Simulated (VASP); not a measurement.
# Hf (P6_3/mmc) in VASP: a series of runs, part 2 of 2

VASP 6.6.1. Earlier steps stand in the parts before.

## (3) Vibrations by perturbation theory, LDA

This run uses another cell than the first one, of 16.94 Å³/atom.

Contents of INCAR:

```
PREC = Accurate ; ENCUT = 520
EDIFF = 1E-8 ; ISMEAR = 0
SIGMA = 0.1 ; LREAL = False
LASPH = True ; NELM = 60
ALGO = Fast ; ISIF = 2
LWAVE = False ; LCHARG = False
NBANDS = 17 ; IBRION = 8
NSW = 1
```

Contents of KPOINTS:

```
Automatic mesh
0
Gamma
  16 16 10
```

Contents of POSCAR:

```
Hf
1.0
    2.8892580020      0.0000000000      0.0000000000
   -1.4446290010      2.5021708278      0.0000000000
    0.0000000000      0.0000000000      4.6858685763
Hf
2
Direct
    0.3333333333      0.6666666667      0.2500000000
    0.6666666667      0.3333333333      0.7500000000
```

Potentials or basis: VASP PAW LDA potentials, release 64 (Hf_pv).

On the command line:

```
> cat potpaw_LDA.64/Hf_pv/POTCAR > POTCAR
> mpirun -np 1 vasp_std > vasp.out
```

OUTCAR:

```text
PREC = Accurate
   ENCUT = 520
   EDIFF = 1E-8
   ISMEAR = 0
   LREAL = False
   LASPH = True
   NELM = 60
   ISIF = 2
   IBRION = 8
   NSW = 1

 ion  position               nearest neighbor table
   1  0.333  0.667  0.250-   2 2.88   2 2.88   2 2.88   2 2.88   2 2.88   2 2.88
   2  0.667  0.333  0.750-   1 2.88   1 2.88   1 2.88   1 2.88   1 2.88   1 2.88

  LATTYP: Found a hexagonal cell.
 ALAT       =     2.8892580020
 C/A-ratio  =     1.6218242099

  Lattice vectors:

[... 746 lines left out ...]

 Eigenvectors and eigenvalues of the dynamical matrix
 ----------------------------------------------------

   1 f  =    5.813652 THz    36.528250 2PiTHz  193.922543 cm-1    24.043320 meV
             X         Y         Z           dx          dy          dz
     -0.000000  1.668114  1.171467     0.000000    0.000000    0.707107
      1.444629  0.834057  3.514401    -0.000000   -0.000000   -0.707107
[... 11 lines left out ...]
   4 f  =    0.000000 THz     0.000000 2PiTHz    0.000001 cm-1     0.000000 meV
             X         Y         Z           dx          dy          dz
     -0.000000  1.668114  1.171467    -0.057953    0.678718   -0.189691
      1.444629  0.834057  3.514401    -0.057953    0.678718   -0.189691

   5 f/i=    0.000000 THz     0.000000 2PiTHz    0.000001 cm-1     0.000000 meV
             X         Y         Z           dx          dy          dz
     -0.000000  1.668114  1.171467    -0.704657   -0.053115    0.025237
      1.444629  0.834057  3.514401    -0.704657   -0.053115    0.025237

   6 f/i=    0.000000 THz     0.000000 2PiTHz    0.000002 cm-1     0.000000 meV
             X         Y         Z           dx          dy          dz
     -0.000000  1.668114  1.171467    -0.009975   -0.191103   -0.680720
      1.444629  0.834057  3.514401    -0.009975   -0.191103   -0.680720

--------------------------------------------------------------------------------------------------------

 ELASTIC MODULI CONTR FROM IONIC RELAXATION (kBar)
 Direction    XX          YY          ZZ          XY          YZ          ZX
 --------------------------------------------------------------------------------
 XX        -728.0676    728.0676     -0.0000      0.0000      0.0000      0.0000
 YY         728.0676   -728.0676      0.0000      0.0000      0.0000      0.0000
 ZZ          -0.0000      0.0000     -0.0000      0.0000      0.0000      0.0000
 XY           0.0000      0.0000      0.0000   -728.0676      0.0000      0.0000
 YZ           0.0000      0.0000      0.0000      0.0000      0.0000      0.0000
 ZX           0.0000      0.0000      0.0000      0.0000      0.0000      0.0000
 --------------------------------------------------------------------------------
```

OSZICAR:

```text
N       E                     dE             d eps       ncg     rms          rms(c)
DAV:   1     0.529088898036E+02    0.52909E+02   -0.11693E+04  6168   0.116E+03
DAV:   2    -0.195581772044E+02   -0.72467E+02   -0.70694E+02  8029   0.260E+02
DAV:   3    -0.211712145813E+02   -0.16130E+01   -0.16025E+01  7418   0.264E+01
DAV:   4    -0.211801047155E+02   -0.88901E-02   -0.88858E-02  7832   0.228E+00
[... 61 lines left out ...]
RMM:  22    -0.246913514112E+00    0.41429E-09    0.25303E-07 21626   0.276E-04    0.157E-06
RMM:  23    -0.246913512193E+00    0.19192E-08    0.27386E-07 21797   0.276E-04    0.174E-06
RMM:  24    -0.246913513018E+00   -0.82442E-09    0.25104E-07 21880   0.276E-04    0.143E-06
RMM:  25    -0.246913506556E+00    0.64617E-08    0.31329E-07 21989   0.276E-04    0.142E-06
RMM:  26    -0.246913511839E+00   -0.52830E-08    0.25859E-07 22090   0.276E-04    0.158E-06
 Linear response finished
```

stdout:

```text
POSCAR found type information on POSCAR Hf
 POSCAR found :  1 types and       2 ions
 scaLAPACK will be used
 LDA part: xc-table for (Slater(with rela. corr.)+CA(PZ))
 , standard interpolation
 POSCAR, INCAR and KPOINTS ok, starting setup
 FFT: planning ... GRIDC
 FFT: planning ... GRID_SOFT
 FFT: planning ... GRID
 WAVECAR not read
 entering main loop
 Linear response reoptimize wavefunctions to high precision
 Linear response DOF=           2
 Linear response progress:
 first order change of Fermi-energy  -0.11702E-04
 force on displaced ion       1 direction 1 :  -0.735   0.000   0.000
 Linear response progress:
 first order change of Fermi-energy  -0.99036E-04
 force on displaced ion       1 direction 3 :  -0.000  -0.000 -12.342
 Linear response finished
```

It took 26 min on 1 thread of Intel Xeon Platinum 8259CL at 2.50GHz (Skylake/Cascade Lake), shared host; peak memory 0.87 GiB.

What came out:

| Quantity | Value |
| --- | --- |
| Highest phonon frequency at Γ | 194 cm⁻¹ |

Phonon frequencies in cm⁻¹ (negative: imaginary):
| q point | frequencies |
| --- | --- |
| (0.000, 0.000, 0.000) | 0 0 0 47 47 194 |

Caveat: the cell stands under pressure or tension, which shifts response properties; spin-orbit coupling is left out, which moves the levels of the heavy elements.

## (4) Vibrations by perturbation theory, LDA

This run uses another cell than the first one, of 18.23 Å³/atom.

Contents of INCAR:

```
PREC = Accurate
ENCUT = 520
EDIFF = 1E-8
ISMEAR = 0
SIGMA = 0.1
LREAL = F
LASPH = T
NELM = 100
ALGO = Normal
ISIF = 2
LWAVE = F
LCHARG = F
IBRION = 8
NSW = 1
```

Contents of KPOINTS:

```
regular mesh
0
Gamma
  16 16 10
```

Contents of POSCAR:

```
Hf
1.0
    2.9716433512      0.0000000000      0.0000000000
   -1.4858216756      2.5735186331      0.0000000000
    0.0000000000      0.0000000000      4.7674253909
Hf
2
Direct
    0.3333333333      0.6666666667      0.2500000000
    0.6666666667      0.3333333333      0.7500000000
```

Potentials or basis: VASP PAW LDA potentials, release 64 (Hf_pv).

On the command line:

```
> cat potpaw_LDA.64/Hf_pv/POTCAR > POTCAR
> mpirun -np 1 vasp_std > vasp.out
```

OUTCAR:

```text
PREC = Accurate
   ENCUT = 520
   EDIFF = 1E-8
   ISMEAR = 0
   LREAL = F
   LASPH = T
   NELM = 100
   ISIF = 2
   IBRION = 8
   NSW = 1

 ion  position               nearest neighbor table
   1  0.333  0.667  0.250-   2 2.94   2 2.94   2 2.94   2 2.94   2 2.94   2 2.94
   2  0.667  0.333  0.750-   1 2.94   1 2.94   1 2.94   1 2.94   1 2.94   1 2.94

  LATTYP: Found a hexagonal cell.
 ALAT       =     2.9716433512
 C/A-ratio  =     1.6043060447

  Lattice vectors:

[... 670 lines left out ...]
  2X     1.146859   -0.000000    0.000000   -1.146859    0.000000    0.000000
  2Y     0.000000    1.146859    0.000000    0.000000   -1.146859    0.000000
  2Z    -0.000000    0.000000    9.024975    0.000000   -0.000000   -9.024975

 Eigenvectors and eigenvalues of the dynamical matrix
 ----------------------------------------------------

   1 f  =    4.971435 THz    31.236448 2PiTHz  165.829227 cm-1    20.560195 meV
             X         Y         Z           dx          dy          dz
     -0.000000  1.715679  1.191856     0.000000    0.000000    0.707107
      1.485822  0.857840  3.575569    -0.000000   -0.000000   -0.707107
[... 16 lines left out ...]
   5 f  =    0.000000 THz     0.000000 2PiTHz    0.000001 cm-1     0.000000 meV
             X         Y         Z           dx          dy          dz
     -0.000000  1.715679  1.191856     0.103450   -0.545622   -0.437716
      1.485822  0.857840  3.575569     0.103450   -0.545622   -0.437716

   6 f/i=    0.000000 THz     0.000000 2PiTHz    0.000000 cm-1     0.000000 meV
             X         Y         Z           dx          dy          dz
     -0.000000  1.715679  1.191856    -0.698736   -0.101254   -0.038924
      1.485822  0.857840  3.575569    -0.698736   -0.101254   -0.038924

--------------------------------------------------------------------------------------------------------

 ELASTIC MODULI CONTR FROM IONIC RELAXATION (kBar)
 Direction    XX          YY          ZZ          XY          YZ          ZX
 --------------------------------------------------------------------------------
 XX        -253.1713    253.1713     -0.0000      0.0000      0.0000      0.0000
 YY         253.1713   -253.1713      0.0000     -0.0000      0.0000      0.0000
 ZZ          -0.0000      0.0000     -0.0000      0.0000      0.0000      0.0000
 XY           0.0000     -0.0000      0.0000   -253.1713      0.0000      0.0000
 YZ           0.0000      0.0000      0.0000      0.0000      0.0000      0.0000
 ZX           0.0000      0.0000      0.0000      0.0000      0.0000      0.0000
 --------------------------------------------------------------------------------
```

OSZICAR:

```text
N       E                     dE             d eps       ncg     rms          rms(c)
DAV:   1     0.482412517378E+02    0.48241E+02   -0.11966E+04  5064   0.140E+03
DAV:   2    -0.199351702520E+02   -0.68176E+02   -0.66953E+02  6408   0.277E+02
[... 55 lines left out ...]
RMM:  13    -0.247722980405E+00   -0.16720E-06    0.77966E-07 15740   0.107E-04    0.147E-05
RMM:  14    -0.247722951130E+00    0.29275E-07    0.73891E-07 15909   0.746E-05    0.553E-06
RMM:  15    -0.247723035657E+00   -0.84527E-07   -0.19891E-07 14779   0.616E-05    0.189E-06
RMM:  16    -0.247722969496E+00    0.66161E-07    0.27717E-07 14101   0.551E-05    0.111E-06
RMM:  17    -0.247723004532E+00   -0.35036E-07   -0.76887E-08 10859   0.512E-05    0.850E-07
RMM:  18    -0.247722997120E+00    0.74117E-08   -0.27585E-09 10410   0.492E-05    0.101E-06
 Linear response finished
```

stdout:

```text
POSCAR found type information on POSCAR Hf
 POSCAR found :  1 types and       2 ions
 scaLAPACK will be used
 LDA part: xc-table for (Slater(with rela. corr.)+CA(PZ))
 , standard interpolation
 POSCAR, INCAR and KPOINTS ok, starting setup
 FFT: planning ... GRIDC
 FFT: planning ... GRID_SOFT
 FFT: planning ... GRID
 WAVECAR not read
 entering main loop
 Linear response reoptimize wavefunctions to high precision
 Linear response DOF=           2
 Linear response progress:
 first order change of Fermi-energy  -0.10342E-04
 force on displaced ion       1 direction 1 :  -1.147   0.000   0.000
 Linear response progress:
 first order change of Fermi-energy  -0.12939E-03
 force on displaced ion       1 direction 3 :   0.000  -0.000  -9.025
 Linear response finished
```

Wall time 24 min (1 thread of Intel Xeon Platinum 8259CL at 2.50GHz (Skylake/Cascade Lake), shared host); peak memory 0.8 GiB.

Results:

- Highest phonon frequency at Γ: 166 cm⁻¹

Phonon frequencies in cm⁻¹ (negative: imaginary):
```csv
q point,frequencies
"(0.000, 0.000, 0.000)",0 0 0 59 59 166
```

Caveat: the cell stands under pressure or tension, which shifts response properties; spin-orbit coupling is left out, which moves the levels of the heavy elements.
